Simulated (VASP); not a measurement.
# SrTiO3 (Pm-3m) in VASP: vibrations by perturbation theory with LDA

Aim: the vibrations by perturbation theory of SrTiO3 with LDA.

All numbers are computed with VASP 6.6.1; they aren't measurements. Logs are shortened: lines on timing, memory, paths and dates and some standing lists are left out, and cuts for length are marked.

**1. The cell of the first run**

The structure is cubic, space group Pm-3m (No. 221). Conventional cell: a = 3.825 Å, b = 3.825 Å, c = 3.825 Å, α = 90.00°, β = 90.00°, γ = 90.00°. Within 3.6 Å of Sr (site symmetry m-3m) lie 12 O at 2.70 Å and 8 Ti at 3.31 Å. Within 2.5 Å of Ti (site symmetry m-3m) lie 6 O at 1.91 Å. Within 2.5 Å of O (site symmetry 4/mmm) lie 2 Ti at 1.91 Å.

**2. Vibrations by perturbation theory, LDA**

INCAR reads:

```
PREC = Accurate ; ENCUT = 600
EDIFF = 1E-8 ; ISMEAR = 0
SIGMA = 0.01 ; LREAL = False
LASPH = True ; NELM = 120
ALGO = Normal ; ISIF = 2
LWAVE = False ; LCHARG = False
GGA = CA ; IBRION = 8
NSW = 1 ; GGA_COMPAT = False
```

KPOINTS reads:

```
regular mesh
0
Gamma
  6 6 6
```

POSCAR reads:

```
SrTiO3
1.0
    3.8252837545      0.0000000000      0.0000000000
    0.0000000000      3.8252837545      0.0000000000
    0.0000000000      0.0000000000      3.8252837545
Sr Ti O
1 1 3
Direct
    0.5000000000      0.5000000000      0.5000000000
    0.0000000000      0.0000000000      0.0000000000
    0.5000000000      0.0000000000      0.0000000000
    0.0000000000      0.5000000000      0.0000000000
    0.0000000000      0.0000000000      0.5000000000
```

Potentials or basis: VASP PAW LDA potentials, release 64 (Sr_sv, Ti_sv, O).

On the command line:

```sh
$ cat potpaw_LDA.64/Sr_sv/POTCAR potpaw_LDA.64/Ti_sv/POTCAR potpaw_LDA.64/O/POTCAR > POTCAR
$ mpirun -np 1 vasp_std > vasp.out
```

OUTCAR:

```text
PREC = Accurate
   ENCUT = 600
   EDIFF = 1E-8
   ISMEAR = 0
   LREAL = False
   LASPH = True
   NELM = 120
   ISIF = 2
   GGA = CA
   IBRION = 8
   NSW = 1

 ion  position               nearest neighbor table
   1  0.500  0.500  0.500-   3 2.70   4 2.70   5 2.70   3 2.70   4 2.70   3 2.70   5 2.70   3 2.70
                             4 2.70   5 2.70   4 2.70   5 2.70   2 3.31   2 3.31   2 3.31   2 3.31
   2  0.000  0.000  0.000-   3 1.91   4 1.91   5 1.91   5 1.91   4 1.91   3 1.91   1 3.31   1 3.31
                             1 3.31   1 3.31   1 3.31   1 3.31   1 3.31   1 3.31
   3  0.500  0.000  0.000-   2 1.91   2 1.91   1 2.70   1 2.70   1 2.70   1 2.70
   4  0.000  0.500  0.000-   2 1.91   2 1.91   1 2.70   1 2.70   1 2.70   1 2.70
   5  0.000  0.000  0.500-   2 1.91   2 1.91   1 2.70   1 2.70   1 2.70   1 2.70

  LATTYP: Found a simple cubic cell.
 ALAT       =     3.8252837545

  Lattice vectors:

 A1 = (   3.8252837545,   0.0000000000,   0.0000000000)
 A2 = (   0.0000000000,   3.8252837545,   0.0000000000)
 A3 = (   0.0000000000,   0.0000000000,   3.8252837545)

Analysis of symmetry for initial positions (statically):
=====================================================================
 Subroutine PRICEL returns:
 Original cell was already a primitive cell.

 Routine SETGRP: Setting up the symmetry group for a
 simple cubic supercell.

 Subroutine GETGRP returns: Found 48 space group operations
 (whereof 48 operations were pure point group operations)
 out of a pool of 48 trial point group operations.

[... 758 lines left out ...]
  ---------------------------------------------------
  free energy    TOTEN  =        -0.36361096 eV

  energy without entropy =       -0.36361096

------------------------ aborting loop because EDIFF is reached ----------------------------------------

 INTERNAL STRAIN TENSOR  FOR ION    3  DIRECTION 2   (eV/Angst):
 -----------------------------------------------------------------------------
    -0.01637  0.00000  0.00000
     0.00000  0.00752  0.00000
     0.00000  0.00000 -0.00039

 INTERNAL STRAIN TENSOR FOR ION    5 for displacements in x,y,z  (eV/Angst):
          X           Y           Z          XY          YZ          ZX
  --------------------------------------------------------------------------------
  x     0.00000     0.00000     0.00000     0.00000     0.00000     0.00000
  y     0.00000     0.00000     0.00000     0.00000     0.00000     0.00000
  z     0.00000     0.00000     0.00000     0.00000     0.00000     0.00000

 SECOND DERIVATIVES (NOT SYMMETRIZED)
 ------------------------------------
               1X          1Y          1Z          2X          2Y          2Z          3X          3Y          3Z          4X          4Y          4Z          5X          5Y          5Z
  1X    -4.570455    0.000000    0.000000    3.451512    0.000000   -0.000000    1.222291    0.000000   -0.000000   -0.051674    0.000000    0.000000   -0.051674   -0.000000    0.000000
  1Y     0.000000   -4.570455    0.000000    0.000000    3.451512   -0.000000    0.000000   -0.051674    0.000000    0.000000    1.222291   -0.000000    0.000000   -0.051674    0.000000
  1Z     0.000000    0.000000   -4.570455    0.000000    0.000000    3.451512    0.000000    0.000000   -0.051674   -0.000000    0.000000   -0.051674    0.000000    0.000000    1.222291
  2X     3.432672    0.000000   -0.000000   -4.673247    0.000000   -0.000000    3.155652   -0.000000    0.000000   -0.957539    0.000000   -0.000000   -0.957539    0.000000   -0.000000
  2Y     0.000000    3.432672    0.000000   -0.000000   -4.673247    0.000000    0.000000   -0.957539   -0.000000   -0.000000    3.155652    0.000000    0.000000   -0.957539   -0.000000
  2Z    -0.000000   -0.000000    3.432672    0.000000    0.000000   -4.673247   -0.000000   -0.000000   -0.957539   -0.000000   -0.000000   -0.957539   -0.000000   -0.000000    3.155652
  3X     1.233646   -0.000000   -0.000000    3.128555   -0.000000   -0.000000  -16.196524    0.000000   -0.000000    5.917161    0.000000    0.000000    5.917161   -0.000000    0.000000
  3Y     0.000000   -0.040906    0.000000    0.000000   -0.974897    0.000000    0.000000   -3.930608    0.000000    0.000000    5.910975    0.000000    0.000000   -0.964564    0.000000
  3Z     0.000000    0.000000   -0.040906    0.000000    0.000000   -0.974897    0.000000    0.000000   -3.930608    0.000000    0.000000   -0.964564    0.000000    0.000000    5.910975
  4X    -0.040906    0.000000    0.000000   -0.974897    0.000000    0.000000    5.910975    0.000000    0.000000   -3.930608    0.000000    0.000000   -0.964564    0.000000    0.000000
  4Y    -0.000000    1.233646   -0.000000   -0.000000    3.128555    0.000000    0.000000    5.917161    0.000000   -0.000000  -16.196524   -0.000000   -0.000000    5.917161    0.000000
  4Z     0.000000    0.000000   -0.040906    0.000000    0.000000   -0.974897    0.000000    0.000000   -0.964564    0.000000    0.000000   -3.930608    0.000000    0.000000    5.910975
  5X    -0.040906    0.000000    0.000000   -0.974897    0.000000    0.000000    5.910975    0.000000    0.000000   -0.964564    0.000000    0.000000   -3.930608    0.000000    0.000000
  5Y     0.000000   -0.040906    0.000000    0.000000   -0.974897    0.000000    0.000000   -0.964564    0.000000    0.000000    5.910975    0.000000    0.000000   -3.930608    0.000000
  5Z     0.000000    0.000000    1.233646    0.000000   -0.000000    3.128555    0.000000    0.000000    5.917161    0.000000    0.000000    5.917161    0.000000   -0.000000  -16.196524

 Eigenvectors and eigenvalues of the dynamical matrix
 ----------------------------------------------------

   1 f  =   17.845824 THz   112.128618 2PiTHz  595.272607 cm-1    73.804364 meV
             X         Y         Z           dx          dy          dz
      1.912642  1.912642  1.912642    -0.000000   -0.000000   -0.019404
      0.000000  0.000000  0.000000    -0.000000   -0.000000   -0.100989
      1.912642  0.000000  0.000000     0.000000   -0.000000   -0.329361
      0.000000  1.912642  0.000000    -0.000000    0.000000   -0.329361
      0.000000  0.000000  1.912642    -0.000000   -0.000000    0.878901
[... 105 lines left out ...]
  15 f/i=    0.017910 THz     0.112530 2PiTHz    0.597402 cm-1     0.074068 meV
             X         Y         Z           dx          dy          dz
      1.912642  1.912642  1.912642     0.415037    0.490522    0.251577
      0.000000  0.000000  0.000000     0.305497    0.361059    0.185178
      1.912642  0.000000  0.000000     0.178622    0.211869    0.108662
      0.000000  1.912642  0.000000     0.179265    0.211108    0.108662
      0.000000  0.000000  1.912642     0.179265    0.211869    0.108272

--------------------------------------------------------------------------------------------------------

 ELASTIC MODULI CONTR FROM IONIC RELAXATION (kBar)
 Direction    XX          YY          ZZ          XY          YZ          ZX
 --------------------------------------------------------------------------------
 XX           0.0000      0.0000      0.0000      0.0000      0.0000      0.0000
 YY           0.0000      0.0000      0.0000      0.0000      0.0000      0.0000
 ZZ           0.0000      0.0000      0.0000      0.0000      0.0000      0.0000
 XY           0.0000      0.0000      0.0000      0.0000      0.0000      0.0000
 YZ           0.0000      0.0000      0.0000      0.0000      0.0000      0.0000
 ZX           0.0000      0.0000      0.0000      0.0000      0.0000      0.0000
 --------------------------------------------------------------------------------
```

stdout:

```text
POSCAR found type information on POSCAR SrTiO
 POSCAR found :  3 types and       5 ions
 scaLAPACK will be used
 LDA part: xc-table for (Slater(with rela. corr.)+CA(PZ))
 , standard interpolation
 POSCAR, INCAR and KPOINTS ok, starting setup
 FFT: planning ... GRIDC
 FFT: planning ... GRID_SOFT
 FFT: planning ... GRID
 WAVECAR not read
 entering main loop
 Linear response reoptimize wavefunctions to high precision
 Linear response DOF=           4
 Linear response progress:
 first order change of Fermi-energy   0.23555E-01
 force on displaced ion       1 direction 1 :  -4.570  -0.000  -0.000
 Linear response progress:
 first order change of Fermi-energy   0.36258E-01
 force on displaced ion       2 direction 1 :  -4.673   0.000  -0.000
 Linear response progress:
 first order change of Fermi-energy  -0.37128E-02
 force on displaced ion       3 direction 1 : -16.197   0.000  -0.000
 Linear response progress:
 first order change of Fermi-energy   0.94795E-01
 force on displaced ion       3 direction 2 :   0.000  -3.931   0.000
 Linear response finished
```

It took 18 min on 1 thread of Oxide Virtual Turin-like, shared host; peak memory 0.36 GiB.

What came out:

```
Highest phonon frequency at Γ, LO-TO splitting left out : 595 cm⁻¹
```

Phonon frequencies in cm⁻¹ (negative: imaginary):
| q point | frequencies |
| --- | --- |
| (0.000, 0.000, 0.000) | -1 -1 -1 102 102 102 186 186 186 225 225 225 595 595 595 |

Caveat: the cell stands under pressure or tension, which shifts response properties.
